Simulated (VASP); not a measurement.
Here is a VASP 6.6.1 calculation.

Contents of INCAR:

```
  PREC = Accurate
  ENCUT = 520
  EDIFF = 1E-6
  ISMEAR = 0
  SIGMA = 0.15
  LREAL = F
  LASPH = T
  NELM = 60
  ALGO = Normal
  ISIF = 2
  LWAVE = F
  LCHARG = F
  GGA = PE
  NBANDS = 32
```

KPOINTS

```
regular mesh
0
Gamma
  16 16 16
```

Contents of POSCAR:

```
VN2
1.0
   -2.1102820098      2.1964159694      2.4842410747
    2.1102820098     -2.1964159694      2.4842410747
    2.1102820098      2.1964159694     -2.4842410747
V N
2 4
Direct
    0.2500000000      0.2500000000      0.0000000000
    0.7500000000      0.7500000000      0.0000000000
    0.1135731475      0.6135731475      0.7271462950
    0.6135731475      0.8864268525      0.5000000000
    0.8864268525      0.3864268525      0.2728537050
    0.3864268525      0.1135731475      0.5000000000
```

Potentials or basis: VASP PAW PBE potentials, release 64 (V_sv, N).

The run is started by

```console
$ cat potpaw_PBE.64/V_sv/POTCAR potpaw_PBE.64/N/POTCAR > POTCAR
$ mpirun -np 1 vasp_std > vasp.out
```

Task: What does it give for the band gap on the k mesh?

Result: Zero (bands 23 and 24 overlap by 0.44 eV).

Task: What does it give for the pressure?

Result: 1.2 GPa.

Forces on the atoms (eV/Å):
```
V    0.000  0.000  0.000
V    0.000  0.000  0.000
N    0.196 -0.143  0.000
N   -0.196 -0.143  0.000
N   -0.196  0.143  0.000
N    0.196  0.143  0.000
```

Caveat: the cell differs from its parent crystal (strain -0.0200 x Voigt [1, -1, 0, 0, 0, 0]); the stress differs along the axes, from -8 to 10 GPa; the run has no spin polarisation.

Timing: the PBE single point behind this (6 atoms in its input) took 25 min of wall time on one MPI rank of Intel Xeon Platinum 8259CL (Skylake/Cascade Lake). The host was shared, so the time is rough.
